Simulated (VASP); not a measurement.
Here is a VASP 6.6.1 calculation.

Contents of INCAR:

```
SYSTEM = SiW8C8Cl4
PREC     = Accurate       ! precision mode
ENCUT    = 520            ! plane-wave cutoff, eV
EDIFF    = 1E-6           ! SCF threshold, eV
ISMEAR   = -1             ! smearing method
SIGMA    = 0.15           ! smearing width, eV
LREAL    = Auto         
LASPH    = .True.         ! aspherical terms in the spheres
NELM     = 60             ! most SCF steps
ALGO     = Normal         ! electronic algorithm
ISIF     = 2              ! what is computed and relaxed
LWAVE    = .False.        ! write WAVECAR
LCHARG   = .True.         ! write CHGCAR
GGA      = PS             ! functional
LELF     = .True.         ! ELF
LVHAR    = .True.       
NBANDS   = 104            ! bands
```

KPOINTS

```
regular mesh
0
Gamma
  3 3 1
  0 0 0
```

File POSCAR:

```
SiW8C8Cl4
1.0
    5.7058800000      0.0000000000      0.0000000000
   -2.8529400000      4.9414370000      0.0000000000
    0.0000000000      0.0000000000     20.2001350000
W C Si Cl
8 8 1 4
Direct
    0.0000000000      0.0000000000      0.0495046196
   -0.0170653518     -0.0181121403      0.2039590329
   -0.0000071297      0.4999962561      0.0495046196
   -0.0029024916      0.4865993435      0.1891274489
    0.4999929897      0.0000000000      0.0495046196
    0.4915621542     -0.0079936261      0.1977858069
    0.5000033858      0.4999962561      0.0495046196
    0.4914542147      0.4855267810      0.2027610212
    0.3070903659      0.1574238425      0.1203605817
    0.3260039744      0.1317025796      0.2619932986
    0.3372975151      0.6715455443      0.1078359130
    0.3578618180      0.6601318604      0.2580230281
    0.8216258360      0.1595892045      0.1148309157
    0.8523580115      0.1560679616      0.2513201026
    0.8463526577      0.6805914960      0.1228407632
    0.8164431531      0.5701580330      0.2605873674
    0.4773599773      1.0809406252      0.3827251650
    0.7867795709      1.1335568985      0.4522048986
   -0.1755169731      0.4254632812      0.3344779626
    0.4717163170      0.7410799733      0.3475669841
    0.2219810404      1.0080468495      0.4643186791
```

Potentials or basis: VASP PAW PBE potentials, release 64 (W_sv, C, Si, Cl).

Command:

```bash
$ cat potpaw_PBE.64/W_sv/POTCAR potpaw_PBE.64/C/POTCAR potpaw_PBE.64/Si/POTCAR potpaw_PBE.64/Cl/POTCAR > POTCAR
$ mpirun -np 1 vasp_std > vasp.out
```

Problem. Predict the largest force.

Solution. 6.163 eV/Å.

Problem. What does it give for the band gap on the k mesh?

Solution. Zero (bands 88 and 89 overlap by 0.72 eV).

Forces in eV/Å, atoms in the order of the input:
```
W   -0.047 -0.446  1.962
W    4.520 -1.391 -3.953
W   -0.775 -0.089  0.583
W    2.248 -0.005 -0.596
W   -0.607  0.715  0.643
W    0.497 -0.548 -2.571
W    0.590 -0.521  1.869
W    1.617 -2.207 -4.255
C    1.251  0.670 -0.368
C    0.348  0.701  1.293
C   -0.223 -0.411  2.442
C   -1.866  0.804  1.159
C    0.154  0.497  0.401
C   -4.056  0.977  1.580
C   -1.046 -1.479 -1.439
C   -1.588  1.682  0.582
Si  -1.538  0.676  0.863
Cl  -0.361  0.332 -0.605
Cl   0.599  2.270  1.585
Cl   0.340 -2.022 -0.380
Cl  -0.056 -0.205 -0.794
```

Caveat: the k points lie up to 0.42 Å⁻¹ apart, too coarse for converged energies and pressures of a metal; there is no dipole correction, which matters where the two faces differ; the PAW data sets were made with another functional, which shifts forces and pressure a little; spin-orbit coupling is left out, which moves the levels of the heavy elements.

Run time: the PBEsol single point behind this (21 atoms in its input) took 22 min (wall time) on one MPI rank of AMD EPYC 7R43 (Zen 3). The host was shared with other jobs.
